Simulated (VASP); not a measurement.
Runs of VASP 6.6.1 on B. The structure is that of space group Pmmn (No. 59), or close to it. The cells are those of the table. 

| task | level | cell | k mesh | cutoff (eV) | grid for exact exchange (PRECFOCK) | share of exact exchange | screening parameter | gap on the mesh (eV) | pressure (GPa) | largest force (eV/Å) |
| --- | --- | --- | --- | --- | --- | --- | --- | --- | --- | --- |
| single point | PBEsol-based screened hybrid with 25 % exact exchange | a = 1.625, b = 2.866, c = 3.914 Å, 2 atoms | 8 × 5 × 4 | 420 | Normal | 0.25 | 0.207 1/Å | none | -2.9 | 0.27 |
| relaxation of cell and atoms | RPBE | relaxed from a = 1.625, b = 2.866, c = 3.914 Å, 2 atoms | 16 × 9 × 7 | 500 | - | - | - | none | 0.0 | - |
| single point | PBE | a = 1.635, b = 2.885, c = 3.940 Å, 2 atoms | 16 × 9 × 7 | 500 | - | - | - | none | -3.3 | 0.07 |
| single point | PBE | a = 1.614, b = 2.847, c = 3.888 Å, 2 atoms | 16 × 9 × 7 | 500 | - | - | - | none | 3.9 | 0.08 |
| single point | PBE | a = 1.646, b = 2.904, c = 3.966 Å, 2 atoms | 16 × 9 × 7 | 500 | - | - | - | none | (a) | 0.13 |

Alike in all rows: potentials or basis VASP PAW PBE potentials, release 64 (B); no spin polarisation; smearing fermi-dirac 0.05 eV.

Problem. Fill in the values left out.

Solution. (a) -6.4.

Caveats: some runs use coarse meshes; this functional lacks dispersion, which binds layers or chains, so the pressure and a relaxed spacing across them are unreliable (at least some runs); the PAW data sets were made with another functional, which shifts forces and pressure a little (at least some runs); the stress differs along the axes, from -8 to -1 GPa (at least some runs); the stress differs along the axes, from 0 to 6 GPa (at least some runs); the stress differs along the axes, from -14 to -2 GPa (at least some runs).

A gap of «none» marks levels without a gap at the run's occupations.

Timing: 5 timed runs behind this (inputs of 2 atoms) took 14 s to 4.5 min of wall time each (median 22 s), on one MPI rank of Intel Xeon (Emerald Rapids) or Intel Xeon 8481C. Of these: PBE single point (3 runs), 14 to 22 s each; RPBE cell relaxation, 2.6 min. Launch command: `mpirun -np 1 vasp_std > vasp.out`. The times give a sense of scale, and aren't a controlled comparison. The hosts were shared with other jobs, which can slow a run.
